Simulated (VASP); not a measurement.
## TiAl3: single point with PBE

The system is TiAl3.

```
Ti Al
1.0
    -1.98180    1.98180    4.46380
     1.98180   -1.98180    4.46380
     1.98180    1.98180   -4.46380
Ti Al
1 3
Direct
  0.00000 0.00000 0.00000
  0.50000 0.50000 0.00000
  0.75000 0.25000 0.50000
  0.25000 0.75000 0.50000
```

```
Program                : VASP 6.6.1
Task                   : single point
Functional             : PBE
Potentials or basis    : VASP PAW PBE potentials, release 64 (Ti_sv, Al)
Cutoff                 : 520 eV
k mesh                 : 16 × 16 × 16
Occupations            : gaussian, width 0.1 eV
Spin                   : no spin polarisation
Dipole correction      : no
Further INCAR settings : ALGO = Fast; EDIFF = 1e-06; NBANDS = 18
```

```
Pressure               : -8.3 GPa
Band gap on the k mesh : zero (an odd number of electrons rules out a gap without spin polarisation)
```

Stress tensor (GPa, compression positive):
```
-8.28  0.00  0.00
 0.00 -8.28  0.00
 0.00  0.00 -8.41
```

Levels at points of the mesh, in eV from the Fermi level:
```tsv
k point	band 8	band 9	band 10	band 11	band 12	band 13	band 14	band 15
(0.00, 0.00, 0.00)	-1.19	-1.10	-1.10	0.74	1.56	1.56	1.78	2.23
(0.50, 0.00, 0.00)	-2.98	-0.96	-0.22	0.46	1.56	1.95	2.38	2.93
(0.50, 0.50, 0.00)	-3.48	-2.58	-2.15	-0.88	1.51	1.68	2.46	2.49
(0.50, 0.50, 0.50)	-0.91	-0.91	-0.19	0.65	0.65	0.83	2.86	3.84
```

Wall time 13 min on 1 thread of Intel(R) Xeon(R) 6975P-C (Granite Rapids), on a shared host, peak memory 0.57 GiB.

Caveat: the cell stands under tension.
